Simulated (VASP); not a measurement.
Al2Ga3Sb3, 8 atoms in the cell. It takes space group P-62m (No. 189, hexagonal). The conventional cell has a = 7.840 Å, b = 7.840 Å, c = 3.429 Å, α = 90.00°, β = 90.00°, γ = 120.00°. Al (site symmetry -6) has 6 Sb at 2.95 Å and 3 Ga at 3.18 Å and 2 Al at 3.43 Å within 3.9 Å. Ga (site symmetry m2m) has 4 Ga at 2.93 to 3.43 Å and 2 Al at 3.18 Å and 6 Sb at 3.21 to 3.47 Å within 3.9 Å. Within 3.9 Å of Sb (site symmetry m2m) lie 4 Al at 2.95 Å and 6 Ga at 3.21 to 3.47 Å and 2 Sb at 3.43 Å. The cell was generated, and may not be a known phase.

| Quantity | Value |
| --- | --- |
| Program | VASP 6.6.1 |
| Task | single point |
| Functional | PBE |
| Potentials or basis | VASP PAW PBE potentials, release 64 (Al, Ga_d, Sb) |
| Cutoff | 500 eV |
| k mesh | 3 × 3 × 5 |
| Occupations | gaussian, width 0.2 eV |
| Spin | no spin polarisation |
| Dipole correction | no |
| Further INCAR settings | ALGO = Normal; EDIFF = 1e-06; NBANDS = 40 |

Potentials or basis: VASP PAW PBE potentials, release 64 (Al, Ga_d, Sb).

Command:

```sh
$ cat potpaw_PBE.64/Al/POTCAR potpaw_PBE.64/Ga_d/POTCAR potpaw_PBE.64/Sb/POTCAR > POTCAR
$ mpirun -np 1 vasp_std > vasp.out
```

Hardware: 1 thread of Intel Xeon 8481C (shared host).

Problem. Estimate the wall time of this run.

Solution. Run time: 64 s on 1 thread of Intel Xeon 8481C, with other jobs on the host, peak memory 0.33 GiB. Counts: scf iterations 13, k points 9.
